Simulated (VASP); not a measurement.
Input of a VASP 6.6.1 run:

File INCAR:

```
PREC = Accurate
ENCUT = 500
EDIFF = 1E-6
ISMEAR = 0
SIGMA = 0.01
LREAL = False
LASPH = True
NELM = 120
ALGO = Normal
ISIF = 2
LWAVE = False
LCHARG = True
GGA = PE
LELF = True
LVHAR = True
NBANDS = 15
GGA_COMPAT = False
```

Contents of KPOINTS:

```
Automatic mesh
0
Gamma
  4 4 4
```

Contents of POSCAR:

```
CsBr
1.0
    4.3196005605      0.0000000000      0.0000000000
    0.0000000000      4.3196005605      0.0000000000
    0.0000000000      0.0000000000      4.3196005605
Cs Br
1 1
Direct
    0.0000000000      0.0000000000      0.0000000000
    0.5000000000      0.5000000000      0.5000000000
```

Potentials or basis: VASP PAW PBE potentials, release 64 (Cs_sv, Br).

Launch:

```bash
$ cat potpaw_PBE.64/Cs_sv/POTCAR potpaw_PBE.64/Br/POTCAR > POTCAR
$ mpirun -np 1 vasp_std > vasp.out
```

Task: What does it give for the band gap on the k mesh?

Result: 4.42 eV (least direct gap 4.43 eV).

Task: What does it give for the pressure?

Result: 0.7 GPa.

Caveat: spin-orbit coupling is left out, which moves the levels of the heavy elements. As with any semilocal functional, this PBE gap is likely too small.

Timing: the PBE single point behind this (2 atoms in its input) took 16 s on one MPI rank of AMD EPYC 7R13. The host was shared with other jobs, which can slow a run.
